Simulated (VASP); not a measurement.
# Mg in VASP: single point with PBE

Aim: the single point of Mg with PBE.

All numbers are computed with VASP 6.6.1; they aren't measurements. Logs are shortened: lines on timing, memory, paths and dates and some standing lists are left out, and cuts for length are marked.

**1. The cell of the first run**

The cell holds a sublattice, 1 atom: a = 3.367 Å, b = 3.367 Å, c = 3.367 Å, α = 60.00°, β = 60.00°, γ = 60.00°.

**2. Single point, PBE**

INCAR reads:

```
PREC = Accurate ; ENCUT = 520
EDIFF = 1E-6 ; ISMEAR = 0
SIGMA = 0.1 ; LREAL = False
LASPH = True ; NELM = 120
ALGO = Normal ; ISIF = 2
LWAVE = False ; LCHARG = False
GGA = PE ; NBANDS = 7
GGA_COMPAT = False
```

KPOINTS reads:

```
Automatic mesh
0
Gamma
  12 12 12
```

POSCAR reads:

```
Mg
1.0
    0.0000000000      2.3810671667      2.3810671667
    2.3810671667      0.0000000000      2.3810671667
    2.3810671667      2.3810671667      0.0000000000
Mg
1
Direct
    0.0000000000      0.0000000000      0.0000000000
```

Potentials or basis: VASP PAW PBE potentials, release 64 (Mg).

Command:

```console
$ cat potpaw_PBE.64/Mg/POTCAR > POTCAR
$ mpirun -np 1 vasp_std > vasp.out
```

OUTCAR:

```text
PREC = Accurate
   ENCUT = 520
   EDIFF = 1E-6
   ISMEAR = 0
   LREAL = False
   LASPH = True
   NELM = 120
   ISIF = 2
   GGA = PE

 ion  position               nearest neighbor table
   1  0.000  0.000  0.000-

  LATTYP: Found a face centered cubic cell.
 ALAT       =     4.7621343334

  Lattice vectors:

 A1 = (   0.0000000000,   2.3810671667,   2.3810671667)
 A2 = (   2.3810671667,   0.0000000000,   2.3810671667)
 A3 = (   2.3810671667,   2.3810671667,   0.0000000000)

Analysis of symmetry for initial positions (statically):
=====================================================================
 Subroutine PRICEL returns:
 Original cell was already a primitive cell.

 Routine SETGRP: Setting up the symmetry group for a
 face centered cubic supercell.

 Subroutine GETGRP returns: Found 48 space group operations
 (whereof 48 operations were pure point group operations)
 out of a pool of 48 trial point group operations.

The static configuration has the point symmetry O_h .

Analysis of symmetry for dynamics (positions and initial velocities):
=====================================================================
 Subroutine PRICEL returns:
 Original cell was already a primitive cell.

 Routine SETGRP: Setting up the symmetry group for a
 face centered cubic supercell.

 Subroutine GETGRP returns: Found 48 space group operations
 (whereof 48 operations were pure point group operations)
 out of a pool of 48 trial point group operations.

The dynamic configuration has the point symmetry O_h .

 Subroutine INISYM returns: Found 48 space group operations
 (whereof 48 operations are pure point group operations),
 and found     1 'primitive' translations

----------------------------------------------------------------------------------------

                                     Primitive cell

  volume of cell :      26.9988

  direct lattice vectors                    reciprocal lattice vectors
     0.000000000  2.381067167  2.381067167    -0.209989876  0.209989876  0.209989876
     2.381067167  0.000000000  2.381067167     0.209989876 -0.209989876  0.209989876
     2.381067167  2.381067167  0.000000000     0.209989876  0.209989876 -0.209989876

  length of vectors
     3.367337480  3.367337480  3.367337480     0.363713135  0.363713135  0.363713135

  position of ions in fractional coordinates (direct lattice)
     0.000000000  0.000000000  0.000000000

  ion indices of the primitive-cell ions
   primitive index   ion index
                 1           1

----------------------------------------------------------------------------------------

 KPOINTS: Automatic mesh

Automatic generation of k-mesh.
 Grid dimensions read from file:
 generate k-points for:   12   12   12

 Generating k-lattice:

  Cartesian coordinates                     Fractional coordinates (reciprocal lattice)
    -0.017499156  0.017499156  0.017499156     0.083333333  0.000000000  0.000000000
     0.017499156 -0.017499156  0.017499156     0.000000000  0.083333333  0.000000000
     0.017499156  0.017499156 -0.017499156     0.000000000  0.000000000  0.083333333

  Length of vectors
     0.030309428  0.030309428  0.030309428

  Shift w.r.t. Gamma in fractional coordinates (k-lattice)
     0.000000000  0.000000000  0.000000000

 Subroutine IBZKPT returns following result:
 ===========================================

 Found     72 irreducible k-points:

 Following reciprocal coordinates:
            Coordinates               Weight
  0.000000  0.000000  0.000000      1.000000
  0.083333  0.000000  0.000000      8.000000
  0.166667  0.000000  0.000000      8.000000
  0.250000  0.000000  0.000000      8.000000
  0.333333  0.000000  0.000000      8.000000
  0.416667  0.000000  0.000000      8.000000
[... 16 lines left out ...]
  0.500000  0.166667  0.000000     24.000000
 -0.416667  0.166667  0.000000     24.000000
 [... further k-points ...]
   k-points           NKPTS =     72   k-points in BZ     NKDIM =     72   number of bands    NBANDS=      7
   number of dos      NEDOS =    301   number of ions     NIONS =      1
   total plane-waves  NPLWV =  21952
   dimension x,y,z NGX =    28 NGY =   28 NGZ =   28
   dimension x,y,z NGXF=    56 NGYF=   56 NGZF=   56
   ions per type =               1
   NGX,Y,Z   is equivalent  to a cutoff of  13.82, 13.82, 13.82 a.u.
   NGXF,Y,Z  is equivalent  to a cutoff of  27.65, 27.65, 27.65 a.u.
 SYSTEM =  unknown system
   PREC   = accura    normal or accurate (medium, high low for compatibility)
   ISTART =      0    job   : 0-new  1-cont  2-samecut
   ICHARG =      2    charge: 1-file 2-atom 10-const
   ISPIN  =      1    spin polarized calculation?
   LNONCOLLINEAR =      F non collinear calculations
   LSORBIT =      F    spin-orbit coupling
   LASPH  =      T    aspherical Exc in radial PAW
   ENCUT  =  520.0 eV  38.22 Ry    6.18 a.u.   6.26  6.26  6.26*2*pi/ulx,y,z
   NELM   =    120;   NELMIN=  2; NELMDL= -5     # of ELM steps
   EDIFF  = 0.1E-05   stopping-criterion for ELM
   LREAL  =      F    real-space projection
   EDIFFG = 0.1E-04   stopping-criterion for IOM
   NSW    =      0    number of steps for IOM
   IBRION =     -1    ionic relax: 0-MD 1-quasi-New 2-CG
   NFREE  =      0    steps in history (QN), initial steepest desc. (CG)
   ISIF   =      2    stress and relaxation
   ISYM   =      2    0-nonsym 1-usesym 2-fastsym
   POTIM  = 0.5000    time-step for ionic-motion
   TEBEG  =    0.0;   TEEND  =   0.0 temperature during run
   PSTRESS=    0.0 pullay stress
   NELECT =       2.0000    total number of electrons
   NUPDOWN=      -1.0000    fix difference up-down
   EMIN   =  10.00;   EMAX   =-10.00  energy-range for DOS
   EFERMI =   0.00;   METHOD = LEGACY
   ISMEAR =     0;   SIGMA  =   0.10  broadening in eV -4-tet -1-fermi 0-gaus
   EFERMI_NEDOS =   21; number of points for ismear=-14 and -15
   IALGO  =     38    algorithm
   IMIX   =      4    mixing-type and parameters
     AMIX     =   0.40;   BMIX     =  1.00
     AMIX_MAG =   1.60;   BMIX_MAG =  1.00
  volume/ion in A,a.u.               =      27.00       182.20
  Fermi-wavevector in a.u.,A,eV,Ry     =   0.687548  1.299278  6.431781  0.472723
  Thomas-Fermi vector in A             =   1.768095
   LORBIT       =      0    0 simple, 1 ext, 2 COOP (PROOUT), +10 PAW based schemes
   GGA     = PE    functional components
   LHFCALC =     F    Hartree Fock is set to
   AEXX    =    0.0000 exact exchange contribution
   IVDW    =     0    specifies the selected vdW correction
   LEPSILON=     F    determine dielectric tensor
   LRPA    =     F    only Hartree local field effects (RPA)
 non-spin polarized calculation
 Gauss-broadening in eV      SIGMA  =   0.10
  energy-cutoff  :      520.00
  volume of cell :       27.00
 maximum number of plane-waves:       745
 NGX is ok and might be reduce to    28

 number of electron       2.0000000 magnetization

 Free energy of the ion-electron system (eV)
  ---------------------------------------------------
  ext. energy  EPLUGINS =         0.00000000
  ---------------------------------------------------
  free energy    TOTEN  =        -1.43224938 eV

  energy without entropy =       -1.42849724  energy(sigma->0) =       -1.43037331

 E-fermi :   1.7846     XC(G=0):  -8.0042

 val. band max:        1.7735344271   @ k =  -0.4167   0.3333   0.0000
 cond. band min:       1.8341857140   @ k =  -0.4167   0.2500   0.0833
 fundamental gap:      0.0606512870
 Fermi energy:         1.7846443300

 k-point     1 :       0.0000    0.0000    0.0000
  band No.  band energies     occupation
      1      -4.4214      2.00000
      2      13.2247      0.00000
      3      13.2247      0.00000
      4      13.2247      0.00000
      5      14.3532      0.00000
      6      14.3532      0.00000
      7      14.3532      0.00000

 k-point     2 :       0.0833    0.0000    0.0000
  band No.  band energies     occupation
      1      -4.2829      2.00000
      2      11.2105      0.00000
      3      12.7980      0.00000
      4      12.7980      0.00000
      5      14.5980      0.00000
      6      15.0091      0.00000
      7      15.0091      0.00000

 k-point     3 :       0.1667    0.0000    0.0000
  band No.  band energies     occupation
      1      -3.8686      2.00000
      2       8.6939      0.00000
      3      12.2723      0.00000
      4      12.2723      0.00000
      5      14.3098      0.00000
      6      15.9039      0.00000
      7      15.9039      0.00000

 k-point     4 :       0.2500    0.0000    0.0000
  band No.  band energies     occupation
      1      -3.1812      2.00000
      2       6.3165      0.00000
      3      11.9397      0.00000
      4      11.9397      0.00000
      5      14.0589      0.00000
      6      14.8351      0.00000
      7      14.8351      0.00000

 k-point     5 :       0.3333    0.0000    0.0000
  band No.  band energies     occupation
      1      -2.2258      2.00000
      2       4.1392      0.00000
      3      11.8331      0.00000
      4      11.8331      0.00000
      5      13.7735      0.00000
      6      13.7735      0.00000
      7      13.9864      0.00000
[... 161 lines left out ...]
 k-point    22 :       0.4167    0.1667    0.0000
  band No.  band energies     occupation
      1      -1.3683      2.00000
      2       3.9143      0.00000
      3       9.1336      0.00000
      4       9.7047      0.00000
      5      10.7928      0.00000
      6      16.2239      0.00000
      7      16.4671      0.00000

 k-point    23 :       0.5000    0.1667    0.0000
  band No.  band energies     occupation
      1      -0.0730      2.00000
      2       2.0521      0.00016
      3       8.3466      0.00000
      4       9.9084      0.00000
      5      11.0244      0.00000
      6      15.7224      0.00000
      7      17.2993      0.00000

 k-point    24 :      -0.4167    0.1667    0.0000
  band No.  band energies     occupation
      1       0.4132      2.00000
      2       1.4829      1.99998
      3       7.8067      0.00000
      4      10.3526      0.00000
      5      11.5117      0.00000
      6      15.2019      0.00000
      7      16.9381      0.00000

 [... further k-points ...]
[... 5 lines left out ...]
  --------------------------------------------------------------------------------------
  -------------------------------------------------------------------------------------
  Total       -0.6881568     -0.6881568     -0.6881568      0.0000000      0.0000000      0.0000000
  in kB      -40.8369286    -40.8369286    -40.8369286      0.0000000      0.0000000      0.0000000
  external PRESSURE =     -40.8369286 kB  Pullay stress =       0.0000000 kB

 VOLUME and BASIS-vectors are now :
 -----------------------------------------------------------------------------
  energy-cutoff  :      520.00
  volume of cell :       27.00
      direct lattice vectors                 reciprocal lattice vectors
     0.000000000  2.381067167  2.381067167    -0.209989876  0.209989876  0.209989876
     2.381067167  0.000000000  2.381067167     0.209989876 -0.209989876  0.209989876
     2.381067167  2.381067167  0.000000000     0.209989876  0.209989876 -0.209989876

 POSITION                                       TOTAL-FORCE (eV/Angst)
 -----------------------------------------------------------------------------------
      0.00000      0.00000      0.00000         0.000000      0.000000      0.000000
 -----------------------------------------------------------------------------------
    total drift:                               -0.000000     -0.000000     -0.000000

  FREE ENERGIE OF THE ION-ELECTRON SYSTEM (eV)
  ---------------------------------------------------
  free  energy   TOTEN  =        -1.4322493811 eV

  energy  without entropy=       -1.4284972392  energy(sigma->0) =       -1.43037331
```

Run time: 17 s. Hardware: 1 thread of AMD EPYC 7R43 (Zen 3), shared host; peak memory 0.12 GiB.

Results:

```yaml
Free_energy: -1.4322 eV
Pressure: -4.1 GPa
Band_gap_on_the_k_mesh: zero (bands 1 and 2 overlap by 2.67 eV)
```

Levels at points of the mesh, in eV from the Fermi level:
| k point | band 1 | band 2 | band 3 | band 4 | band 5 |
| --- | --- | --- | --- | --- | --- |
| (0.00, 0.00, 0.00) | -6.21 | 11.44 | 11.44 | 11.44 | 12.57 |
| (0.50, 0.00, 0.00) | -1.39 | -1.25 | 10.48 | 10.48 | 10.61 |
| (0.50, 0.50, 0.00) | -0.11 | 0.72 | 5.85 | 6.20 | 6.20 |

The gap in the log of VASP goes by the Fermi energy; the results here count the filled bands.